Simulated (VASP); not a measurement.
BaTiO3, 5 atoms in the cell. Symmetry: Pm-3m, No. 221, cubic system. Conventional cell: a = 3.979 Å, b = 3.979 Å, c = 3.979 Å, α = 90.00°, β = 90.00°, γ = 90.00°. Ba (site symmetry m-3m) has 12 O at 2.81 Å and 8 Ti at 3.45 Å within 3.7 Å. Ti (site symmetry m-3m) has 6 O at 1.99 Å within 2.6 Å. O (site symmetry 4/mmm) has 2 Ti at 1.99 Å within 2.6 Å. 

- Program: VASP 6.6.1
- Task: single point
- Functional: PBE
- Potentials or basis: VASP PAW PBE potentials, release 64 (Ba_sv, Ti_sv, O)
- Cutoff: 600 eV
- k mesh: 6 × 6 × 6
- Occupations: gaussian, width 0.01 eV
- Spin: no spin polarisation
- Dipole correction: no
- Further INCAR settings: ALGO = Normal; EDIFF = 1e-06; NBANDS = 28

Potentials or basis: VASP PAW PBE potentials, release 64 (Ba_sv, Ti_sv, O).

Command:

```console
$ cat potpaw_PBE.64/Ba_sv/POTCAR potpaw_PBE.64/Ti_sv/POTCAR potpaw_PBE.64/O/POTCAR > POTCAR
$ mpirun -np 1 vasp_std > vasp.out
```

Hardware: 1 thread of Intel(R) Xeon(R) Processor (Emerald Rapids), with other jobs on the host.

Task: How long does it take, and how much memory?

Result: Run time: 35 s on 1 thread of Intel(R) Xeon(R) Processor (Emerald Rapids), on a shared host, peak memory 0.2 GiB. Counts: scf iterations 15, k points 20.
